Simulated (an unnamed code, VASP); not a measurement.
**AlC2N2 in VASP and in the unnamed code**

```
Al C N
1.0
     3.25710   -3.54084    0.00000
     3.25710    3.54084    0.00000
     0.00000    0.00000    7.08167
Al C N
2 4 4
Direct
  0.00000 0.00000 0.00000
  0.50000 0.50000 0.50000
  0.18722 0.81278 0.81278
  0.81278 0.18722 0.18722
  0.18722 0.81278 0.18722
  0.81278 0.18722 0.81278
  0.30404 0.69596 0.69596
  0.69596 0.30404 0.30404
  0.30404 0.69596 0.30404
  0.69596 0.30404 0.69596
```

Alike in both runs: task relaxation of cell and atoms; functional PBE; k mesh 4 × 4 × 4; occupations gaussian, width 0.1 eV; no spin polarisation.

|  | VASP | unnamed code |
| --- | --- | --- |
| version | VASP 6.6.1 | unnamed code |
| potentials or method | VASP PAW PBE potentials, release 64 (Al, C, N), cutoff 600 eV | scalar-relativistic, plane waves, PAW |
| valence electrons in the cell | 42 | 42 |

```csv
,VASP,unnamed code,unnamed code less VASP
"gap on the k mesh at the Fermi level, each at its own relaxed structure (eV)",none,none,-
relaxed volume (Å³/atom),19.27,18.87,-0.400
relaxed cell length with the largest relative difference (Å),7.220,7.157,-0.0635
```

A gap of «none» marks a metal or a gap that the smearing closes.

Noted on VASP's run: the standard files for N, O and F lose accuracy on very short bonds; the volume moved by over 15 %.

Cost of the runs:

- unnamed code: 29 s of wall time on 1 thread of an Intel Xeon 6975P-C (Granite Rapids), started by `dft run input.yaml --threads 1 --pin off --max-ram 2560MiB --backend cpu --events-out ev --progress --plain --runs-dir out`.

Each run was timed once on a host shared with other jobs, which can slow it. The unnamed code's time covers its whole relaxation, of 8 steps. The unnamed code was a development build.
